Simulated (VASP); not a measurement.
# InSe2 (P4/nmm) in VASP: further runs

Runs on InSe2. Level: PBE. Tasks: single point.

Everything below comes from runs of VASP 6.6.1. Logs are shortened: lines on timing, memory, paths and dates and some standing lists are left out, and cuts for length are marked.

### Step 1. The cell of the first run

Symmetry: P4/nmm, No. 129, tetragonal system. Conventional cell: a = 3.452 Å, b = 3.452 Å, c = 10.367 Å, α = 90.00°, β = 90.00°, γ = 90.00°. In (site symmetry 4mm) has 9 Se at 2.54 to 3.52 Å and 4 In at 3.45 Å within 3.6 Å. Within 3.8 Å of Se (site symmetry 4mm) lie 5 In at 2.54 to 3.50 Å and 8 Se at 3.45 to 3.70 Å. Within 3.2 Å of Se (site symmetry -4m2) lie 4 Se at 2.44 Å.

### Step 2. Single point, PBE (20.59 Å³/atom)

Input file INCAR:

```
SYSTEM = InSe2
ALGO = Normal ; EDIFF = 1E-6
ENCUT = 500 ; GGA = PE
GGA_COMPAT = .False. ; ISIF = 2
ISMEAR = 0 ; LASPH = .True.
LCHARG = .False. ; LREAL = .False.
LWAVE = .False. ; NBANDS = 34
NELM = 120 ; PREC = Accurate
SIGMA = 0.15
```

Input file KPOINTS:

```
k-points
0
Gamma
  12 12 6
  0 0 0
```

Input file POSCAR:

```
InSe2
1.0
    3.4517672263      0.0000000000      0.0000000000
    0.0000000000      3.4517672263      0.0000000000
    0.0000000000      0.0000000000     10.3666925108
In Se
2 4
Direct
    0.0000000000      0.5000000000      0.7035891433
    0.5000000000      0.0000000000      0.2964108567
    0.0000000000      0.5000000000      0.3657763741
    0.5000000000      0.0000000000      0.6342236259
    0.0000000000      0.0000000000      0.0000000000
    0.5000000000      0.5000000000      0.0000000000
```

Potentials or basis: VASP PAW PBE potentials, release 64 (In_d, Se).

Run with:

```bash
$ cat potpaw_PBE.64/In_d/POTCAR potpaw_PBE.64/Se/POTCAR > POTCAR
$ mpirun -np 1 vasp_std > vasp.out
```

OUTCAR:

```text
SYSTEM = InSe2
   EDIFF = 1E-6
   ENCUT = 500
   GGA = PE
   ISIF = 2
   ISMEAR = 0
   LASPH = .True.
   LREAL = .False.
   NELM = 120
   PREC = Accurate

 ion  position               nearest neighbor table
   1  0.000  0.500  0.704-   4 2.54   4 2.54   4 2.54   4 2.54
   2  0.500  0.000  0.296-   3 2.54   3 2.54   3 2.54   3 2.54
   3  0.000  0.500  0.366-   2 2.54   2 2.54   2 2.54   2 2.54
   4  0.500  0.000  0.634-   1 2.54   1 2.54   1 2.54   1 2.54
   5  0.000  0.000  0.000-   6 2.44   6 2.44   6 2.44   6 2.44
   6  0.500  0.500  0.000-   5 2.44   5 2.44   5 2.44   5 2.44

  LATTYP: Found a simple tetragonal cell.
 ALAT       =     3.4517672263
 C/A-ratio  =     3.0033000000

  Lattice vectors:

 A1 = (   3.4517672263,   0.0000000000,   0.0000000000)
 A2 = (   0.0000000000,   3.4517672263,   0.0000000000)
 A3 = (   0.0000000000,   0.0000000000,  10.3666925108)

Analysis of symmetry for initial positions (statically):
=====================================================================
 Subroutine PRICEL returns:
 Original cell was already a primitive cell.

 Routine SETGRP: Setting up the symmetry group for a
 simple tetragonal supercell.

 Subroutine GETGRP returns: Found 16 space group operations
 (whereof  8 operations were pure point group operations)
 out of a pool of 16 trial point group operations.

The static configuration has the point symmetry D_2d.
 The point group associated with its full space group is D_4h.

Analysis of symmetry for dynamics (positions and initial velocities):
=====================================================================
 Subroutine PRICEL returns:
 Original cell was already a primitive cell.

 Routine SETGRP: Setting up the symmetry group for a
 simple tetragonal supercell.

 Subroutine GETGRP returns: Found 16 space group operations
 (whereof  8 operations were pure point group operations)
 out of a pool of 16 trial point group operations.

The dynamic configuration has the point symmetry D_2d.
 The point group associated with its full space group is D_4h.

 Subroutine INISYM returns: Found 16 space group operations
 (whereof  8 operations are pure point group operations),
 and found     1 'primitive' translations

----------------------------------------------------------------------------------------

                                     Primitive cell

  volume of cell :     123.5160

  direct lattice vectors                    reciprocal lattice vectors
     3.451767226  0.000000000  0.000000000     0.289706673  0.000000000  0.000000000
     0.000000000  3.451767226  0.000000000     0.000000000  0.289706673  0.000000000
     0.000000000  0.000000000 10.366692511     0.000000000  0.000000000  0.096462782

  length of vectors
     3.451767226  3.451767226 10.366692511     0.289706673  0.289706673  0.096462782

  position of ions in fractional coordinates (direct lattice)
     0.000000000  0.500000000  0.703589143
     0.500000000  0.000000000  0.296410857
     0.000000000  0.500000000  0.365776374
     0.500000000  0.000000000  0.634223626
     0.000000000  0.000000000  0.000000000
     0.500000000  0.500000000  0.000000000

  ion indices of the primitive-cell ions
   primitive index   ion index
                 1           1
                 2           2
                 3           3
                 4           4
                 5           5
                 6           6

----------------------------------------------------------------------------------------

 KPOINTS: k-points

Automatic generation of k-mesh.
 Grid dimensions read from file:
 generate k-points for:   12   12    6

 Generating k-lattice:

  Cartesian coordinates                     Fractional coordinates (reciprocal lattice)
     0.024142223  0.000000000  0.000000000     0.083333333  0.000000000  0.000000000
     0.000000000  0.024142223  0.000000000     0.000000000  0.083333333  0.000000000
     0.000000000  0.000000000  0.016077130     0.000000000  0.000000000  0.166666667

  Length of vectors
     0.024142223  0.024142223  0.016077130

  Shift w.r.t. Gamma in fractional coordinates (k-lattice)
     0.000000000  0.000000000  0.000000000

 Subroutine IBZKPT returns following result:
 ===========================================

 Found    112 irreducible k-points:

 Following reciprocal coordinates:
            Coordinates               Weight
  0.000000  0.000000  0.000000      1.000000
  0.083333  0.000000  0.000000      4.000000
  0.166667  0.000000  0.000000      4.000000
  0.250000  0.000000  0.000000      4.000000
  0.333333  0.000000  0.000000      4.000000
  0.416667  0.000000  0.000000      4.000000
[... 16 lines left out ...]
  0.333333  0.333333  0.000000      4.000000
  0.416667  0.333333  0.000000      8.000000
 [... further k-points ...]
   k-points           NKPTS =    112   k-points in BZ     NKDIM =    112   number of bands    NBANDS=     34
   number of dos      NEDOS =    301   number of ions     NIONS =      6
   total plane-waves  NPLWV =  62720
   dimension x,y,z NGX =    28 NGY =   28 NGZ =   80
   dimension x,y,z NGXF=    56 NGYF=   56 NGZF=  160
   ions per type =               2   4
   NGX,Y,Z   is equivalent  to a cutoff of  13.49, 13.49, 12.83 a.u.
   NGXF,Y,Z  is equivalent  to a cutoff of  26.97, 26.97, 25.66 a.u.
 SYSTEM =  InSe2
   PREC   = accura    normal or accurate (medium, high low for compatibility)
   ISTART =      0    job   : 0-new  1-cont  2-samecut
   ICHARG =      2    charge: 1-file 2-atom 10-const
   ISPIN  =      1    spin polarized calculation?
   LNONCOLLINEAR =      F non collinear calculations
   LSORBIT =      F    spin-orbit coupling
   LASPH  =      T    aspherical Exc in radial PAW
   ENCUT  =  500.0 eV  36.75 Ry    6.06 a.u.   6.29  6.29 18.90*2*pi/ulx,y,z
   NELM   =    120;   NELMIN=  2; NELMDL= -5     # of ELM steps
   EDIFF  = 0.1E-05   stopping-criterion for ELM
   LREAL  =      F    real-space projection
   EDIFFG = 0.1E-04   stopping-criterion for IOM
   NSW    =      0    number of steps for IOM
   IBRION =     -1    ionic relax: 0-MD 1-quasi-New 2-CG
   NFREE  =      0    steps in history (QN), initial steepest desc. (CG)
   ISIF   =      2    stress and relaxation
   ISYM   =      2    0-nonsym 1-usesym 2-fastsym
   POTIM  = 0.5000    time-step for ionic-motion
   TEBEG  =    0.0;   TEEND  =   0.0 temperature during run
   PSTRESS=    0.0 pullay stress
   NELECT =      50.0000    total number of electrons
   NUPDOWN=      -1.0000    fix difference up-down
   EMIN   =  10.00;   EMAX   =-10.00  energy-range for DOS
   EFERMI =   0.00;   METHOD = LEGACY
   ISMEAR =     0;   SIGMA  =   0.15  broadening in eV -4-tet -1-fermi 0-gaus
   EFERMI_NEDOS =   21; number of points for ismear=-14 and -15
   IALGO  =     38    algorithm
   IMIX   =      4    mixing-type and parameters
     AMIX     =   0.40;   BMIX     =  1.00
     AMIX_MAG =   1.60;   BMIX_MAG =  1.00
  volume/ion in A,a.u.               =      20.59       138.92
  Fermi-wavevector in a.u.,A,eV,Ry     =   1.211036  2.288526 19.954420  1.466608
  Thomas-Fermi vector in A             =   2.346564
   LORBIT       =      0    0 simple, 1 ext, 2 COOP (PROOUT), +10 PAW based schemes
   GGA     = PE    functional components
   LHFCALC =     F    Hartree Fock is set to
   AEXX    =    0.0000 exact exchange contribution
   IVDW    =     0    specifies the selected vdW correction
   LEPSILON=     F    determine dielectric tensor
   LRPA    =     F    only Hartree local field effects (RPA)
 non-spin polarized calculation
 Gauss-broadening in eV      SIGMA  =   0.15
  energy-cutoff  :      500.00
  volume of cell :      123.52
 maximum number of plane-waves:      3184
 NGX is ok and might be reduce to    28

 number of electron      50.0000007 magnetization

 Free energy of the ion-electron system (eV)
  ---------------------------------------------------
  ext. energy  EPLUGINS =         0.00000000
  ---------------------------------------------------
  free energy    TOTEN  =       -17.07285547 eV

  energy without entropy =      -17.04105643  energy(sigma->0) =      -17.05695595

 E-fermi :   7.7354     XC(G=0): -10.5325

 val. band max:        7.7330396753   @ k =   0.4167   0.0000   0.5000
 cond. band min:       7.7379465343   @ k =   0.4167   0.1667   0.5000
 fundamental gap:      0.0049068590
 Fermi energy:         7.7353954097

 k-point     1 :       0.0000    0.0000    0.0000
  band No.  band energies     occupation
      1     -10.2786      2.00000
      2      -8.7784      2.00000
      3      -8.6312      2.00000
      4      -7.8420      2.00000
      5      -7.8402      2.00000
      6      -7.6369      2.00000
[... 26 lines left out ...]
     33      13.0780      0.00000
     34      14.7513      0.00000

 k-point     2 :       0.0833    0.0000    0.0000
  band No.  band energies     occupation
      1     -10.1974      2.00000
      2      -8.7286      2.00000
      3      -8.5891      2.00000
      4      -7.8314      2.00000
      5      -7.8294      2.00000
      6      -7.6556      2.00000
[... 26 lines left out ...]
     33      13.2756      0.00000
     34      14.0149      0.00000

 k-point     3 :       0.1667    0.0000    0.0000
  band No.  band energies     occupation
      1      -9.9541      2.00000
      2      -8.5914      2.00000
      3      -8.4751      2.00000
      4      -7.8052      2.00000
      5      -7.8036      2.00000
      6      -7.6957      2.00000
[... 26 lines left out ...]
     33      13.2338      0.00000
     34      13.9458      0.00000
[... 704 lines left out ...]
 k-point    23 :       0.3333    0.3333    0.0000
  band No.  band energies     occupation
      1      -8.5929      2.00000
      2      -8.5705      2.00000
      3      -7.8887      2.00000
      4      -7.7360      2.00000
      5      -7.7261      2.00000
      6      -7.7077      2.00000
[... 26 lines left out ...]
     33      13.8998      0.00000
     34      13.9064      0.00000

 k-point    24 :       0.4167    0.3333    0.0000
  band No.  band energies     occupation
      1      -8.6573      2.00000
      2      -8.6462      2.00000
      3      -7.7719      2.00000
      4      -7.7515      2.00000
      5      -7.7199      2.00000
      6      -7.7141      2.00000
[... 26 lines left out ...]
     33      13.5013      0.00000
     34      13.7554      0.00000

 [... further k-points ...]

------------------------ aborting loop because EDIFF is reached ----------------------------------------

  FORCE on cell =-STRESS in cart. coord.  units (eV):
  Direction    XX          YY          ZZ          XY          YZ          ZX
  --------------------------------------------------------------------------------------
  -------------------------------------------------------------------------------------
  Total       31.1594268     31.1594268      2.0497312      0.0000000      0.0000000     -0.0000000
  in kB      404.1818647    404.1818647     26.5879150      0.0000000      0.0000000     -0.0000000
  external PRESSURE =     278.3172148 kB  Pullay stress =       0.0000000 kB

 VOLUME and BASIS-vectors are now :
 -----------------------------------------------------------------------------
  energy-cutoff  :      500.00
  volume of cell :      123.52
      direct lattice vectors                 reciprocal lattice vectors
     3.451767226  0.000000000  0.000000000     0.289706673  0.000000000  0.000000000
     0.000000000  3.451767226  0.000000000     0.000000000  0.289706673  0.000000000
     0.000000000  0.000000000 10.366692511     0.000000000  0.000000000  0.096462782

 POSITION                                       TOTAL-FORCE (eV/Angst)
 -----------------------------------------------------------------------------------
      0.00000      1.72588      7.29389         0.000000      0.000000      1.637930
      1.72588      0.00000      3.07280         0.000000     -0.000000     -1.637930
      0.00000      1.72588      3.79189        -0.000000     -0.000000      1.110082
      1.72588      0.00000      6.57480         0.000000      0.000000     -1.110082
      0.00000      0.00000      0.00000         0.000000      0.000000      0.000000
      1.72588      1.72588      0.00000         0.000000     -0.000000      0.000000
 -----------------------------------------------------------------------------------
    total drift:                                0.000000      0.000000      0.000000

  FREE ENERGIE OF THE ION-ELECTRON SYSTEM (eV)
  ---------------------------------------------------
  free  energy   TOTEN  =       -17.0728554690 eV

  energy  without entropy=      -17.0410564288  energy(sigma->0) =      -17.05695595
```

It took 8.3 min on 1 thread of Oxide Virtual Turin-like, shared host; peak memory 0.45 GiB.

What came out:

```
Free energy            : -17.0729 eV
Pressure               : 27.8 GPa
Largest force          : 1.638 eV/Å
Band gap on the k mesh : zero (bands 25 and 26 overlap by 3.12 eV)
```

Forces on the atoms (eV/Å):
```
In   0.000  0.000  1.638
In   0.000  0.000 -1.638
Se   0.000  0.000  1.110
Se   0.000  0.000 -1.110
Se   0.000  0.000  0.000
Se   0.000  0.000  0.000
```

Caveat: the stress differs along the axes, from 3 to 40 GPa; spin-orbit coupling is left out, which moves the levels of the heavy elements; forces of over 1 eV/Å act on the atoms, so gaps and moduli don't describe the material at rest.

### Step 3. Single point, PBE (20.59 Å³/atom)

Input file INCAR:

```
PREC = Accurate
ENCUT = 500
EDIFF = 1E-6
ISMEAR = 0
SIGMA = 0.15
LREAL = F
LASPH = T
NELM = 120
ALGO = Normal
ISIF = 2
LWAVE = F
LCHARG = F
GGA = PE
NBANDS = 34
GGA_COMPAT = F
```

Input file KPOINTS:

```
Automatic mesh
0
Gamma
  12 12 6
```

Changes to POSCAR since step 2:

```diff
@@ -2,5 +2,5 @@
 1.0
-    3.4517672263      0.0000000000      0.0000000000
-    0.0000000000      3.4517672263      0.0000000000
-    0.0000000000      0.0000000000     10.3666925108
+    3.8970285718      0.0000000000      0.0000000000
+    0.0000000000      3.8970285718      0.0000000000
+    0.0000000000      0.0000000000      8.1330986294
 In Se
```

Potentials or basis: VASP PAW PBE potentials, release 64 (In_d, Se).

Run with:

```bash
$ cat potpaw_PBE.64/In_d/POTCAR potpaw_PBE.64/Se/POTCAR > POTCAR
$ mpirun -np 1 vasp_std > vasp.out
```

Run time: 5.6 min. Hardware: 1 thread of Oxide Virtual Turin-like, shared host; peak memory 0.43 GiB.

It converged, with:

```yaml
Free_energy: -19.3772 eV
Pressure: 10.0 GPa
Largest_force: 0.193 eV/Å
Band_gap_on_the_k_mesh: zero (bands 25 and 26 overlap by 2.57 eV)
```

Forces in eV/Å, atoms in the order of the input:
```
In   0.000  0.000 -0.193
In   0.000  0.000  0.193
Se   0.000  0.000 -0.174
Se   0.000  0.000  0.174
Se   0.000  0.000  0.000
Se   0.000  0.000  0.000
```

Stress tensor (GPa, compression positive):
```
 7.13  0.00  0.00
 0.00  7.13  0.00
 0.00  0.00 15.71
```

Levels at points of the mesh, in eV from the Fermi level:
```tsv
k point	band 23	band 24	band 25	band 26	band 27	band 28
(0.00, 0.00, 0.00)	-1.67	-1.67	-0.39	0.59	2.41	2.41
(0.50, 0.00, 0.00)	-1.18	-1.18	-1.10	-1.10	2.28	2.28
(0.50, 0.50, 0.00)	-1.05	-1.05	-0.21	-0.21	3.27	3.27
(0.00, 0.00, 0.50)	-1.39	-0.40	0.73	1.19	2.42	2.42
(0.50, 0.00, 0.50)	-1.20	-1.20	-0.19	-0.19	1.42	1.42
(0.50, 0.50, 0.50)	-1.91	-1.91	-1.54	-1.54	4.13	4.13
```

Caveat: the stress differs along the axes, from 7 to 16 GPa; spin-orbit coupling is left out, which moves the levels of the heavy elements.

The gap in the log of VASP goes by the Fermi energy; the results here count the filled bands.